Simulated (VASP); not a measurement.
Wanted: the native input for a VASP 6.6.1 run.

```yaml
Task: single point
Functional: r2SCAN
Potentials_or_basis: VASP PAW PBE potentials, release 64 (Zn, S)
Cutoff: 520 eV
k_mesh: 8 × 8 × 8
Occupations: gaussian, width 0.01 eV
Spin: no spin polarisation
Dipole_correction: no
Further_INCAR_settings: ALGO = Normal; EDIFF = 1e-07; NBANDS = 16
```

ZnS:

```xyz
2
Lattice="2.7215 2.7215 0.0000 -2.7215 2.7215 0.0000 0.0000 2.7215 2.6622" Properties=species:S:1:pos:R:3 pbc="T T T"
Zn    1.3607    4.0822    1.3311
S     0.0000    0.0000    0.0000
```

This cell differs from its parent crystal: film at in-plane strain +0.01.

These files were run (other wordings do the same):

POSCAR

```
ZnS
1.0
    2.7214620793      2.7214620793      0.0000000000
   -2.7214620793      2.7214620793      0.0000000000
    0.0000000000      2.7214620793      2.6621781319
Zn S
1 1
Direct
    0.7500000000      0.2500000000      0.5000000000
    0.0000000000      0.0000000000      0.0000000000
```

INCAR.step1

```
SYSTEM = ZnS
ALGO = Normal
EDIFF = 1E-4
ENCUT = 520
GGA = PE
ISMEAR = 0
LASPH = .True.
LCHARG = .False.
LREAL = .False.
LWAVE = .True.
NBANDS = 16
NELM = 60
PREC = Accurate
SIGMA = 0.01
```

INCAR.step2

```
SYSTEM = ZnS
ALGO = Normal
EDIFF = 1E-7
ENCUT = 520
ISIF = 2
ISMEAR = 0
ISTART = 1
LASPH = .True.
LCHARG = .False.
LMIXTAU = .True.
LREAL = .False.
LWAVE = .False.
METAGGA = R2SCAN
NBANDS = 16
NELM = 60
PREC = Accurate
SIGMA = 0.01
```

KPOINTS

```
k-points
0
Gamma
  8 8 8
  0 0 0
```

Potentials or basis: VASP PAW PBE potentials, release 64 (Zn, S).

Launch:

```sh
$ cat potpaw_PBE.64/Zn/POTCAR potpaw_PBE.64/S/POTCAR > POTCAR
$ cp INCAR.step1 INCAR
$ mpirun -np 1 vasp_std > vasp.out
$ cp INCAR.step2 INCAR
$ mpirun -np 1 vasp_std > vasp.out
```

Results of the run:

```
Pressure               : -0.6 GPa
Band gap on the k mesh : 2.63 eV
```

Caveat: the cell differs from its parent crystal (film at in-plane strain +0.01); the PAW data sets were made with another functional, which shifts forces and pressure a little.

It took 2.5 min on 1 thread of AMD EPYC 7R13 Processor (Zen 3), with other jobs on the host, peak memory 0.16 GiB.
